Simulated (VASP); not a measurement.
The system is Mo.

```
CELL_PARAMETERS angstrom
-1.58003 1.58003 1.58003
1.58003 -1.58003 1.58003
1.58003 1.58003 -1.58003
ATOMIC_POSITIONS crystal
Mo 0.00000 0.00000 0.00000
```

Base run:

- Program: VASP 6.6.1
- Functional: LDA
- Potentials or basis: VASP PAW LDA potentials, release 64 (Mo_sv)
- Cutoff: 400 eV
- k mesh: 16 × 16 × 16
- Occupations: fermi-dirac, width 0.03 eV
- Spin: no spin polarisation

Its results: band gap on the k mesh zero (bands 7 and 8 overlap by 5.31 eV); pressure -12.1 GPa.

Problem. After a change of settings the same cell gave: band gap on the k mesh zero (bands 7 and 8 overlap by 5.31 eV); pressure -11.5 GPa. Which change was it?
A. functional from LDA to r2SCAN; potentials or basis from VASP PAW LDA potentials, release 64 (Mo_sv) to VASP PAW PBE potentials, release 64 (Mo_sv); cutoff from 400 eV to 440 eV
B. cutoff from 400 eV to 500 eV; further incar settings from ALGO = Normal; EDIFF = 1e-08; NBANDS = 13 to ALGO = Normal; EDIFF = 1e-06; NBANDS = 13
C. functional from LDA to PBEsol; potentials or basis from VASP PAW LDA potentials, release 64 (Mo_sv) to VASP PAW PBE potentials, release 64 (Mo_sv)

Solution. B.

Caveats: the cell stands under tension.

Run times: 3 timed runs behind this took 6.7 to 45 s of wall time each, on one MPI rank of Intel Xeon 6975P-C (Granite Rapids). Of these: LDA single point, 7.3 s. Launch command: `mpirun -np 1 vasp_std > vasp.out`. The hosts were shared with other jobs, which can slow a run.
